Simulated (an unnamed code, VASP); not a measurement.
Pd in VASP and in the unnamed code

```
Pd
1.0
     0.00000    1.92097    1.92097
     1.92097    0.00000    1.92097
     1.92097    1.92097    0.00000
Pd
1
Cartesian
  0.0000 0.0000 0.0000
```

Alike in both runs: functional LDA; k mesh 14 × 14 × 14; occupations fermi-dirac, width 0.1 eV; no spin polarisation.

The unnamed code relaxed the structure, and its values are those at the end. VASP's run is a single point on that final structure, the one shown.

|  | VASP | unnamed code |
| --- | --- | --- |
| version | VASP 6.6.1 | unnamed code |
| potentials or method | VASP PAW LDA potentials, release 64 (Pd) | plane waves (420 eV) with PAW (set soft_1), scalar-relativistic |
| plane-wave cutoff (eV) | 500 | 420 |
| valence electrons in the cell | 10 | 18 |

|  | VASP | unnamed code | unnamed code less VASP |
| --- | --- | --- | --- |
| pressure (GPa) | 0.4 | 0.0 | -0.40 |

The unnamed code warns that its potentials were made for another functional, while VASP's fit it. LDA's correlation is that of Perdew and Zunger in VASP and of Perdew and Wang (1992) in the unnamed code. VASP's potentials hold 10 valence electrons a cell and the unnamed code's 18, so a difference there can come from the potentials and not from the codes.

Time and hardware:

- unnamed code: 4 s of wall time on 2 threads of an AMD EPYC 7R43 (Zen 3), started by `dft run input.yaml --threads 2 --pin off --max-ram 5120MiB --backend cpu --events-out ev --progress --plain --runs-dir out`.

Each run was timed once on a shared host, so it is rough. The unnamed code's time covers its whole relaxation, of 5 steps. The unnamed code was a development build. These times show the scale of the cost.
